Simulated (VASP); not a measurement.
Input of a VASP 6.6.1 run:

The input INCAR:

```
PREC = Accurate ; ENCUT = 520
EDIFF = 1E-6 ; ISMEAR = 0
SIGMA = 0.1 ; LREAL = False
LASPH = True ; NELM = 60
ALGO = Fast ; ISIF = 2
LWAVE = False ; LCHARG = True
GGA = PE ; LELF = True
LVHAR = True ; NBANDS = 14
```

KPOINTS

```
Automatic mesh
0
Gamma
  18 18 10
```

POSCAR

```
Re
1.0
    2.8562153366      0.0000000000      0.0000000000
   -1.4281076683      2.4735550402      0.0000000000
    0.0000000000      0.0000000000      4.6131021018
Re
2
Direct
    0.3333333333      0.6666666667      0.2500000000
    0.6666666667      0.3333333333      0.7500000000
```

Potentials or basis: VASP PAW PBE potentials, release 64 (Re).

The run is started by

```sh
$ cat potpaw_PBE.64/Re/POTCAR > POTCAR
$ mpirun -np 1 vasp_std > vasp.out
```

Q: What does it give for the pressure?

A: -26.7 GPa.

Q: Estimate the band gap on the k mesh.

A: Zero (bands 7 and 8 overlap by 2.67 eV).

Stress tensor (GPa, compression positive):
```
-26.57   0.00   0.00
  0.00 -26.57   0.00
  0.00   0.00 -26.88
```

Caveat: the cell stands under tension; spin-orbit coupling is left out, which moves the levels of the heavy elements.

Cost: the PBE single point behind this (2 atoms in its input) took 38 s on one MPI rank of Intel Xeon 6975P-C (Granite Rapids). The host was shared with other jobs.
